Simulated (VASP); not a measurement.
A run of VASP 6.6.1 is set up as follows.

Contents of INCAR:

```
PREC = Accurate
ENCUT = 500
EDIFF = 1E-6
ISMEAR = 0
SIGMA = 0.2
LREAL = False
LASPH = True
NELM = 120
ALGO = Normal
ISIF = 2
LWAVE = False
LCHARG = True
GGA = PE
LELF = True
LVHAR = True
NBANDS = 19
GGA_COMPAT = False
```

KPOINTS

```
regular mesh
0
Gamma
  6 6 6
```

The input POSCAR:

```
Al3B2Sb
1.0
   -1.7663773568      2.6282328603      5.0264808454
    1.7663773568     -2.6282328603      5.0264808454
    1.7663773568      2.6282328603     -5.0264808454
Al B Sb
3 2 1
Direct
    0.0000000000      0.0000000000      0.0000000000
    0.7283476072      0.7283476072      0.0000000000
    0.2716523928      0.2716523928      0.0000000000
    0.1481942413      0.6481942413      0.5000000000
    0.8518057587      0.3518057587      0.5000000000
    0.5000000000      0.0000000000      0.5000000000
```

Potentials or basis: VASP PAW PBE potentials, release 64 (Al, B, Sb).

Command:

```sh
$ cat potpaw_PBE.64/Al/POTCAR potpaw_PBE.64/B/POTCAR potpaw_PBE.64/Sb/POTCAR > POTCAR
$ mpirun -np 1 vasp_std > vasp.out
```

(1) Predict the largest force.

(2) What does it give for the pressure?

Answers

(1) 0.012 eV/Å.

(2) 0.0 GPa.

Run time: the PBE single point behind this (6 atoms in its input) needed 71 s (wall time) on one MPI rank of Intel Xeon 8481C. The host was shared with other jobs, which can slow a run.
